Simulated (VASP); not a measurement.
**GaN: single point with PBE**

The system is GaN.

```
Ga N
1.0
     6.43724    0.00000    0.00000
    -3.21862    5.57482    0.00000
     0.00000    0.00000    5.24353
Ga N
8 8
Direct
  0.33433 0.16561 0.49866
  0.16561 0.33433 0.99866
  0.33433 0.66561 0.49866
  0.16561 0.83433 0.99866
  0.83433 0.16561 0.49866
  0.66561 0.33433 0.99866
  0.83433 0.66561 0.49866
  0.66561 0.83433 0.99866
  0.33261 0.16745 0.87634
  0.16745 0.33261 0.37634
  0.33261 0.66745 0.87634
  0.16745 0.83261 0.37634
  0.83261 0.16745 0.87634
  0.66745 0.33261 0.37634
  0.83261 0.66745 0.87634
  0.66745 0.83261 0.37634
```

```yaml
Program: VASP 6.6.1
Task: single point
Functional: PBE
Potentials_or_basis: VASP PAW PBE potentials, release 64 (Ga_d, N)
Cutoff: 600 eV
k_mesh: 1 × 1 × 2
Occupations: fermi-dirac, width 0.01 eV
Spin: no spin polarisation
Dipole_correction: no
Further_INCAR_settings: ALGO = Normal; EDIFF = 1e-06; NBANDS = 86
```

The pressure is 1.3 GPa, the largest force is 0.239 eV/Å and the band gap on the k mesh is 1.58 eV.

Forces in eV/Å, atoms in the order of the input:
```
Ga  -0.055  0.037  0.229
Ga   0.060 -0.029  0.229
Ga  -0.055  0.037  0.229
Ga   0.060 -0.029  0.229
Ga  -0.055  0.037  0.229
Ga   0.060 -0.029  0.229
Ga  -0.055  0.037  0.229
Ga   0.060 -0.029  0.229
N   -0.002 -0.004 -0.229
N   -0.002 -0.004 -0.229
N   -0.002 -0.004 -0.229
N   -0.002 -0.004 -0.229
N   -0.002 -0.004 -0.229
N   -0.002 -0.004 -0.229
N   -0.002 -0.004 -0.229
N   -0.002 -0.004 -0.229
```

Stress tensor (GPa, compression positive):
```
 4.83  0.06  0.01
 0.06  4.90  0.01
 0.01  0.01 -5.76
```

Levels at points of the mesh, in eV from the valence-band top:
```csv
k point,band 69,band 70,band 71,band 72,band 73,band 74,band 75,band 76
"(0.00, 0.00, 0.00)",-1.01,-0.06,-0.02,0.00,1.58,3.82,4.69,4.73
"(0.00, 0.00, 0.50)",-0.55,-0.55,-0.53,-0.53,3.91,3.91,4.07,4.07
```

Wall time 80 s on 1 thread of Intel Xeon 8481C (shared host), peak memory 0.34 GiB.

Caveat: the k points lie up to 1.13 Å⁻¹ apart, too coarse for converged energies, forces and pressures.
